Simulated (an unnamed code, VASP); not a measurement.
# Sn2PdSe5: VASP beside the unnamed code

INCAR

```
SYSTEM = Sn2PdSe5
PREC = Accurate
ENCUT = 500
EDIFF = 1E-7
ISMEAR = 0
SIGMA = 0.15
LREAL = .FALSE.
LASPH = .TRUE.
NELM = 120
ALGO = Normal
ISIF = 3
LWAVE = .FALSE.
LCHARG = .FALSE.
GGA = PE
IBRION = 2
NSW = 36
EDIFFG = -0.08
GGA_COMPAT = .FALSE.
NELMIN = 4
```

The input KPOINTS:

```
Automatic mesh
0
G
  3 3 1
  0 0 0
```

Contents of POSCAR:

```
Sn2PdSe5
1.0
    4.4791887000      0.0000000000      0.0000000000
    0.0000000000      4.4791887000      0.0000000000
    0.0000000000      0.0000000000     10.6003021300
Sn Pd Se
2 1 5
Direct
    0.5000000000      0.5000000000      0.2557240800
    0.5000000000      0.5000000000      0.7442759200
    0.5000000000      0.5000000000      0.0000000000
    0.0000000000      0.5000000000      0.0000000000
    0.5000000000      0.0000000000      0.0000000000
    0.0000000000      0.5000000000      0.5000000000
    0.5000000000      0.0000000000      0.5000000000
    0.5000000000      0.5000000000      0.5000000000
```

Input for the unnamed code:

```yaml
crystal:
  lattice:
    - [4.4791887, 0.0, 0.0]
    - [0.0, 4.4791887, 0.0]
    - [0.0, 0.0, 10.60030213]
  atoms:
    - { symbol: Sn, position: [0.5, 0.5, 0.25572408] }
    - { symbol: Sn, position: [0.5, 0.5, 0.74427592] }
    - { symbol: Pd, position: [0.5, 0.5, 0.0] }
    - { symbol: Se, position: [0.0, 0.5, 0.0] }
    - { symbol: Se, position: [0.5, 0.0, 0.0] }
    - { symbol: Se, position: [0.0, 0.5, 0.5] }
    - { symbol: Se, position: [0.5, 0.0, 0.5] }
    - { symbol: Se, position: [0.5, 0.5, 0.5] }
basis:
  ecutwfc: 420
kpoints:
  mp_grid: { grid: [3, 3, 1] }
hamiltonian:
  xc: pbe
scf:
  occupations: { method: gaussian, width: 0.15 }
  lower_state_search: "off"
output:
  forces: true
  stress: true
  eigenvalues: true
relax:
  adjacent_minimum: "off"
  f_tol: 0.08
  max_steps: 16
  cell: { stress_tol: 0.8 }
```

Alike in both runs: task relaxation of cell and atoms; functional PBE; k mesh 3 × 3 × 1; occupations gaussian, width 0.15 eV; no spin polarisation.

|  | VASP | unnamed code |
| --- | --- | --- |
| version | VASP 6.6.1 | unnamed code |
| potentials or method | VASP PAW PBE potentials, release 64 (Sn_d, Pd, Se), cutoff 500 eV | scalar-relativistic, plane waves, PAW |
| valence electrons in the cell | 68 | 126 |

|  | VASP | unnamed code | unnamed code less VASP |
| --- | --- | --- | --- |
| gap on the k mesh at the Fermi level, each at its own relaxed structure (eV) | none | none | - |
| relaxed volume (Å³/atom) | 35.34 | 35.10 | -0.245 |
| relaxed cell length with the largest relative difference (Å) | 5.121 | 5.102 | -0.0194 |

A gap of «none» marks a metal or a gap that the smearing closes. VASP's potentials hold 68 valence electrons a cell and the unnamed code's 126, so a difference there can come from the potentials and not from the codes.

The k mesh is coarse, so the values compare programs but aren't converged. Noted on VASP's run: the volume moved by over 15 %.

Cost of the runs:

|  | VASP | unnamed code |
| --- | --- | --- |
| wall time | not given | 34 s |
| run on | 1 core | 1 thread |
| processor | AMD EPYC 9R45 (Zen 5) | Arm Neoverse V2 |
| launch command | `mpirun -np 1 vasp_std > vasp.out` | `dft run input.yaml --threads 1 --pin off --max-ram 2560MiB --backend cpu --events-out ev --progress --plain --runs-dir out` |

Each run was timed once on a host shared with other jobs, which can slow it. The unnamed code's time covers its whole relaxation, of 7 steps. The unnamed code was a development build. These times show the scale of the cost.
